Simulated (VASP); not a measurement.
HfNb3O3, 7 atoms in the cell. Symmetry: Pm-3m, No. 221, cubic system. The conventional cell has a = 4.790 Å, b = 4.790 Å, c = 4.790 Å, α = 90.00°, β = 90.00°, γ = 90.00°. Within 3.2 Å of Hf (site symmetry m-3m) lie 6 Nb at 2.39 Å. Nb (site symmetry 4/mmm) has 2 Hf at 2.39 Å and 4 O at 2.39 Å within 3.2 Å. Within 3.2 Å of O (site symmetry 4/mmm) lie 4 Nb at 2.39 Å. The cell was generated, and may not be a known phase.

| Quantity | Value |
| --- | --- |
| Program | VASP 6.6.1 |
| Task | single point |
| Functional | PBE |
| Potentials or basis | VASP PAW PBE potentials, release 64 (Hf_pv, Nb_sv, O) |
| Cutoff | 600 eV |
| k mesh | 4 × 4 × 4 |
| Occupations | gaussian, width 0.2 eV |
| Spin | no spin polarisation |
| Dipole correction | no |
| Further INCAR settings | ALGO = Normal; EDIFF = 1e-06; NBANDS = 42 |

Potentials or basis: VASP PAW PBE potentials, release 64 (Hf_pv, Nb_sv, O).

Run with:

```sh
$ cat potpaw_PBE.64/Hf_pv/POTCAR potpaw_PBE.64/Nb_sv/POTCAR potpaw_PBE.64/O/POTCAR > POTCAR
$ mpirun -np 1 vasp_std > vasp.out
```

Hardware: 1 thread of Intel Xeon 8481C, on a shared host.

**Question.** Estimate the wall time of this run.

**Answer.** Wall time 78 s on 1 thread of Intel Xeon 8481C, with other jobs on the host, peak memory 0.26 GiB. Counts: scf iterations 15, k points 10.
